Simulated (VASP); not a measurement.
# Mn (I4_1/amd) in VASP: relaxation of cell and atoms with RPBE

Aim: the relaxation of cell and atoms of Mn with RPBE.

All numbers are computed with VASP 6.6.1; they aren't measurements. Logs are shortened: lines on timing, memory, paths and dates and some standing lists are left out, and cuts for length are marked.

## 1. The cell of the first run

Symmetry: I4_1/amd, No. 141, tetragonal system. Conventional cell: a = 4.488 Å, b = 4.488 Å, c = 2.450 Å, α = 90.00°, β = 90.00°, γ = 90.00°. Within 3.1 Å of Mn (site symmetry -4m2) lie 10 Mn at 2.33 to 2.90 Å.

## 2. Relaxation of cell and atoms, RPBE

Contents of INCAR:

```
SYSTEM = Mn
  PREC = Accurate
  ENCUT = 600
  EDIFF = 1E-6
  ISMEAR = -1
  SIGMA = 0.1
  LREAL = .FALSE.
  LASPH = .TRUE.
  NELM = 80
  ALGO = Normal
  ISIF = 3
  LWAVE = .FALSE.
  LCHARG = .FALSE.
  GGA = RP
  IBRION = 2
  NSW = 80
  EDIFFG = -0.01
  ISYM = 0
```

Contents of KPOINTS:

```
Automatic mesh
0
G
  14 14 10
  0 0 0
```

Contents of POSCAR:

```
Mn
1.0
   -2.2438589898      2.2438589898      1.2251470084
    2.2438589898     -2.2438589898      1.2251470084
    2.2438589898      2.2438589898     -1.2251470084
Mn
2
Direct
    0.0000000000      0.0000000000      0.0000000000
    0.7500000000      0.2500000000      0.5000000000
```

Potentials or basis: VASP PAW PBE potentials, release 64 (Mn_pv).

Run with:

```
cat potpaw_PBE.64/Mn_pv/POTCAR > POTCAR
mpirun -np 1 vasp_std > vasp.out
```

OUTCAR:

```text
SYSTEM = Mn
   PREC = Accurate
   ENCUT = 600
   EDIFF = 1E-6
   ISMEAR = -1
   LREAL = .FALSE.
   LASPH = .TRUE.
   NELM = 80
   ISIF = 3
   GGA = RP
   IBRION = 2
   NSW = 80
   EDIFFG = -0.01
   ISYM = 0

 ion  position               nearest neighbor table
   1  0.000  0.000  0.000-   2 2.33   2 2.33   2 2.33   2 2.33   2 2.90   2 2.90   2 2.90   2 2.90

   2  0.750  0.250  0.500-   1 2.33   1 2.33   1 2.33   1 2.33   1 2.90   1 2.90   1 2.90   1 2.90

IMPORTANT INFORMATION: All symmetrisations will be switched off!
NOSYMM: (Re-)initialisation of all symmetry stuff for point group C_1.

----------------------------------------------------------------------------------------

                                     Primitive cell

  volume of cell :      24.6740

  direct lattice vectors                    reciprocal lattice vectors
    -2.243858990  2.243858990  1.225147008     0.000000000  0.222830402  0.408114289
     2.243858990 -2.243858990  1.225147008     0.222830402  0.000000000  0.408114289
     2.243858990  2.243858990 -1.225147008     0.222830402  0.222830402  0.000000000

  length of vectors
     3.401586619  3.401586619  3.401586619     0.464984581  0.464984581  0.315129776

  position of ions in fractional coordinates (direct lattice)
     0.000000000  0.000000000  0.000000000
     0.750000000  0.250000000  0.500000000

  ion indices of the primitive-cell ions
   primitive index   ion index
                 1           1
                 2           2

----------------------------------------------------------------------------------------

 KPOINTS: Automatic mesh

Automatic generation of k-mesh.
 Grid dimensions read from file:
 generate k-points for:   14   14   10

 Generating k-lattice:

  Cartesian coordinates                     Fractional coordinates (reciprocal lattice)
     0.000000000  0.015916457  0.029151021     0.071428571  0.000000000 -0.000000000
     0.015916457  0.000000000  0.029151021     0.000000000  0.071428571 -0.000000000
     0.022283040  0.022283040  0.000000000     0.000000000  0.000000000  0.100000000

  Length of vectors
     0.033213184  0.033213184  0.031512978

  Shift w.r.t. Gamma in fractional coordinates (k-lattice)
     0.000000000  0.000000000  0.000000000

 -----------------------------------------------------------------------------
|                                                                             |
|           W    W    AA    RRRRR   N    N  II  N    N   GGGG   !!!           |
|           W    W   A  A   R    R  NN   N  II  NN   N  G    G  !!!           |
|           W    W  A    A  R    R  N N  N  II  N N  N  G       !!!           |
|           W WW W  AAAAAA  RRRRR   N  N N  II  N  N N  G  GGG   !            |
|           WW  WW  A    A  R   R   N   NN  II  N   NN  G    G                |
|           W    W  A    A  R    R  N    N  II  N    N   GGGG   !!!           |
|                                                                             |
|     Your reciprocal lattice and k-lattice belong to different lattice       |
|     classes:                                                                |
|                                                                             |
|        The reciprocal lattice is body-centered tetragonal,                  |
|        whereas your k-lattice is base-centered monoclinic.                  |
|                                                                             |
|     Results are often still useful ...                                      |
|                                                                             |
 -----------------------------------------------------------------------------

 WARNING: IBZKPT: internal override: KBLOWUP is changed to .FALSE.
      ... skipping the blow-up phase ...

 Subroutine IBZKPT returns following result:
 ===========================================

 Found    984 irreducible k-points:

 Following reciprocal coordinates:
            Coordinates               Weight
  0.000000  0.000000  0.000000      1.000000
  0.071429 -0.000000  0.000000      2.000000
  0.142857 -0.000000  0.000000      2.000000
  0.214286  0.000000  0.000000      2.000000
  0.285714 -0.000000  0.000000      2.000000
  0.357143  0.000000  0.000000      2.000000
[... 16 lines left out ...]
 -0.000000  0.142857  0.000000      2.000000
  0.071429  0.142857  0.000000      2.000000
 [... further k-points ...]
   k-points           NKPTS =    984   k-points in BZ     NKDIM =    984   number of bands    NBANDS=     17
   number of dos      NEDOS =    301   number of ions     NIONS =      2
   total plane-waves  NPLWV =  21952
   dimension x,y,z NGX =    28 NGY =   28 NGZ =   28
   dimension x,y,z NGXF=    56 NGYF=   56 NGZF=   56
   ions per type =               2
   NGX,Y,Z   is equivalent  to a cutoff of  13.68, 13.68, 13.68 a.u.
   NGXF,Y,Z  is equivalent  to a cutoff of  27.37, 27.37, 27.37 a.u.
 SYSTEM =  Mn
   PREC   = accura    normal or accurate (medium, high low for compatibility)
   ISTART =      0    job   : 0-new  1-cont  2-samecut
   ICHARG =      2    charge: 1-file 2-atom 10-const
   ISPIN  =      1    spin polarized calculation?
   LNONCOLLINEAR =      F non collinear calculations
   LSORBIT =      F    spin-orbit coupling
   LASPH  =      T    aspherical Exc in radial PAW
   ENCUT  =  600.0 eV  44.10 Ry    6.64 a.u.   6.79  6.79  6.79*2*pi/ulx,y,z
   NELM   =     80;   NELMIN=  2; NELMDL= -5     # of ELM steps
   EDIFF  = 0.1E-05   stopping-criterion for ELM
   LREAL  =      F    real-space projection
   EDIFFG = -.1E-01   stopping-criterion for IOM
   NSW    =     80    number of steps for IOM
   IBRION =      2    ionic relax: 0-MD 1-quasi-New 2-CG
   NFREE  =      1    steps in history (QN), initial steepest desc. (CG)
   ISIF   =      3    stress and relaxation
   ISYM   =      0    0-nonsym 1-usesym 2-fastsym
   POTIM  = 0.5000    time-step for ionic-motion
   TEBEG  =    0.0;   TEEND  =   0.0 temperature during run
   PSTRESS=    0.0 pullay stress
   NELECT =      26.0000    total number of electrons
   NUPDOWN=      -1.0000    fix difference up-down
   EMIN   =  10.00;   EMAX   =-10.00  energy-range for DOS
   EFERMI =   0.00;   METHOD = LEGACY
   ISMEAR =    -1;   SIGMA  =   0.10  broadening in eV -4-tet -1-fermi 0-gaus
   EFERMI_NEDOS =   21; number of points for ismear=-14 and -15
   IALGO  =     38    algorithm
   IMIX   =      4    mixing-type and parameters
     AMIX     =   0.40;   BMIX     =  1.00
     AMIX_MAG =   1.60;   BMIX_MAG =  1.00
  volume/ion in A,a.u.               =      12.34        83.25
  Fermi-wavevector in a.u.,A,eV,Ry     =   1.665915  3.148123 37.759879  2.775273
  Thomas-Fermi vector in A             =   2.752202
   LORBIT       =      0    0 simple, 1 ext, 2 COOP (PROOUT), +10 PAW based schemes
   GGA     = RP    functional components
   LHFCALC =     F    Hartree Fock is set to
   AEXX    =    0.0000 exact exchange contribution
   IVDW    =     0    specifies the selected vdW correction
   LEPSILON=     F    determine dielectric tensor
   LRPA    =     F    only Hartree local field effects (RPA)
 conjugate gradient relaxation of ions
 non-spin polarized calculation
  energy-cutoff  :      600.00
  volume of cell :       24.67
 maximum number of plane-waves:       837
   NGX = 13   NGY = 13   NGZ = 13

--------------------------------------- Ionic step        1  -------------------------------------------

 number of electron      25.9999986 magnetization

 Free energy of the ion-electron system (eV)
  ---------------------------------------------------
  ext. energy  EPLUGINS =         0.00000000
  ---------------------------------------------------
  free energy    TOTEN  =       -15.60182969 eV

  energy without entropy =      -15.46216386  energy(sigma->0) =      -15.53199677

------------------------ aborting loop because EDIFF is reached ----------------------------------------

  FORCE on cell =-STRESS in cart. coord.  units (eV):
  Direction    XX          YY          ZZ          XY          YZ          ZX
  --------------------------------------------------------------------------------------
  -------------------------------------------------------------------------------------
  Total       -1.1673260     -1.1673237     -1.5084083      0.0013395     -0.0003420     -0.0003399
  in kB      -75.7989916    -75.7988446    -97.9467843      0.0869807     -0.0222074     -0.0220726
  external PRESSURE =     -83.1815402 kB  Pullay stress =       0.0000000 kB
[... 21 lines left out ...]
  energy  without entropy=      -15.4621638606  energy(sigma->0) =      -15.53199677

--------------------------------------- Ionic step        2  -------------------------------------------

 number of electron      26.0000002 magnetization

 E-fermi :  10.3719     XC(G=0): -13.5556

 val. band max:       10.3704615051   @ k =   0.5000   0.2857   0.4000
 cond. band min:      10.3727819980   @ k =  -0.2143   0.1429   0.1000
 fundamental gap:      0.0023204929
 Fermi energy:        10.3718899163

 k-point     1 :       0.0000    0.0000    0.0000
  band No.  band energies     occupation
      1     -38.2433      2.00000
      2     -38.2432      2.00000
      3     -37.5294      2.00000
      4     -37.5190      2.00000
      5     -37.4610      2.00000
      6     -37.4610      2.00000
[... 9 lines left out ...]
     16      12.1069      0.00000
     17      12.9316      0.00000
[... 443 lines left out ...]
      1     -38.2042      2.00000
      2     -38.1753      2.00000
      3     -37.7798      2.00000
      4     -37.7618      2.00000
      5     -37.4830      2.00000
      6     -37.4544      2.00000
[... 9 lines left out ...]
     16      11.9107      0.00000
     17      12.6390      0.00000

 [... further k-points ...]

------------------------ aborting loop because EDIFF is reached ----------------------------------------

  FORCE on cell =-STRESS in cart. coord.  units (eV):
  Direction    XX          YY          ZZ          XY          YZ          ZX
  --------------------------------------------------------------------------------------
  -------------------------------------------------------------------------------------
  Total        1.8578674      1.8578637      1.5384078      0.0025912     -0.0011958     -0.0011959
  in kB      132.5532862    132.5530258    109.7607964      0.1848759     -0.0853188     -0.0853216
  external PRESSURE =     124.9557028 kB  Pullay stress =       0.0000000 kB
[... 53 lines left out ...]
  FREE ENERGIE OF THE ION-ELECTRON SYSTEM (eV)
  ---------------------------------------------------
  free  energy   TOTEN  =       -15.6304300646 eV

  energy  without entropy=      -15.4990122971  energy(sigma->0) =      -15.56472118

[... ionic steps 4 to 8 ...]

--------------------------------------- Ionic step        9  -------------------------------------------

 number of electron      26.0000008 magnetization

------------------------ aborting loop because EDIFF is reached ----------------------------------------

  FORCE on cell =-STRESS in cart. coord.  units (eV):
  Direction    XX          YY          ZZ          XY          YZ          ZX
  --------------------------------------------------------------------------------------
  -------------------------------------------------------------------------------------
  Total        0.0247473      0.0247435      0.0322739      0.0039357     -0.0011622     -0.0011622
  in kB        1.6786949      1.6784380      2.1892490      0.2669753     -0.0788379     -0.0788335
  external PRESSURE =       1.8487940 kB  Pullay stress =       0.0000000 kB
[... 57 lines left out ...]
  energy  without entropy=      -15.5033292438  energy(sigma->0) =      -15.56773225

--------------------------------------- Ionic step       11  -------------------------------------------

 number of electron      26.0000008 magnetization

 Free energy of the ion-electron system (eV)
  ---------------------------------------------------
  ext. energy  EPLUGINS =         0.00000000
  ---------------------------------------------------
  free energy    TOTEN  =       -15.63216204 eV

  energy without entropy =      -15.50358103  energy(sigma->0) =      -15.56787154

 E-fermi :   9.6620     XC(G=0): -13.2546

 val. band max:        9.6573827281   @ k =  -0.2143   0.4286   0.3000
 cond. band min:       9.6624719917   @ k =   0.2857   0.5000   0.4000
 fundamental gap:      0.0050892636
 Fermi energy:         9.6620294061

 k-point     1 :       0.0000    0.0000    0.0000
  band No.  band energies     occupation
      1     -38.8549      2.00000
      2     -38.8545      2.00000
      3     -38.2389      2.00000
      4     -38.2304      2.00000
      5     -38.1952      2.00000
      6     -38.1952      2.00000
[... 9 lines left out ...]
     16      11.2528      0.00000
     17      12.0269      0.00000
[... 443 lines left out ...]
      1     -38.8198      2.00000
      2     -38.7954      2.00000
      3     -38.4642      2.00000
      4     -38.4494      2.00000
      5     -38.2125      2.00000
      6     -38.1884      2.00000
[... 9 lines left out ...]
     16      11.0764      0.00000
     17      11.7580      0.00000

 [... further k-points ...]

------------------------ aborting loop because EDIFF is reached ----------------------------------------

  FORCE on cell =-STRESS in cart. coord.  units (eV):
  Direction    XX          YY          ZZ          XY          YZ          ZX
  --------------------------------------------------------------------------------------
  -------------------------------------------------------------------------------------
  Total        0.0016364      0.0016344     -0.0010607      0.0057100     -0.0014898     -0.0014895
  in kB        0.1109252      0.1107856     -0.0719002      0.3870485     -0.1009820     -0.1009672
  external PRESSURE =       0.0499369 kB  Pullay stress =       0.0000000 kB
[... 17 lines left out ...]
  FREE ENERGIE OF THE ION-ELECTRON SYSTEM (eV)
  ---------------------------------------------------
  free  energy   TOTEN  =       -15.6321620445 eV

  energy  without entropy=      -15.5035810270  energy(sigma->0) =      -15.56787154

 reached required accuracy - stopping structural energy minimisation
```

It took 83 min on 1 thread of Oxide Virtual Turin-like, shared host; peak memory 0.49 GiB.

What came out:

| Quantity | Value |
| --- | --- |
| Free energy | -15.6322 eV |
| Relaxed volume | 11.82 Å³/atom |
| Relaxed cell | a = 3.366 Å, b = 3.366 Å, c = 3.366 Å, α = 97.22°, β = 97.22°, γ = 138.48° |
| Space group after relaxing (to 0.1 Å) | I4_1/amd (No. 141) |
| Energy gained by relaxing | 15.2 meV/atom |
| Ionic steps | 11 |
| Pressure after relaxing | 0.0 GPa |
| Band gap on the k mesh | zero (bands 13 and 14 overlap by 1.01 eV) |

Forces on the atoms (eV/Å):
```
Mn  -0.002  0.002  0.000
Mn   0.002 -0.002  0.000
```

The path:
```
step  energy change (eV)  largest force (eV/Å)  pressure (GPa)  volume (Å³)
   1              0.0000                0.0020           -8.32        24.67
   2              0.0147                0.0029           12.50        22.46
   3             -0.0286                0.0025            0.02        23.64
   4             -0.0286                0.0025            0.24        23.62
   5             -0.0299                0.0023            0.18        23.62
   6             -0.0303                0.0021            0.24        23.62
   7             -0.0303                0.0021            0.19        23.62
   8             -0.0303                0.0020            0.20        23.62
   9             -0.0303                0.0021            0.18        23.62
  10             -0.0303                0.0018           -0.23        23.67
  11             -0.0303                0.0025            0.00        23.64
```

Final structure:
```xyz
2
Lattice="-2.2253 2.2252 1.1930 2.2252 -2.2253 1.1930 2.2259 2.2259 -1.1932" Properties=species:S:1:pos:R:3 pbc="T T T"
Mn    2.2250   -2.2251    1.1930
Mn    0.0005    2.2253    0.5964
```

Caveat: the PAW data sets were made with another functional, which shifts forces and pressure a little; the run has no spin polarisation. Spin polarisation is off, so any magnetic state and its effect on volume and gap are missing.
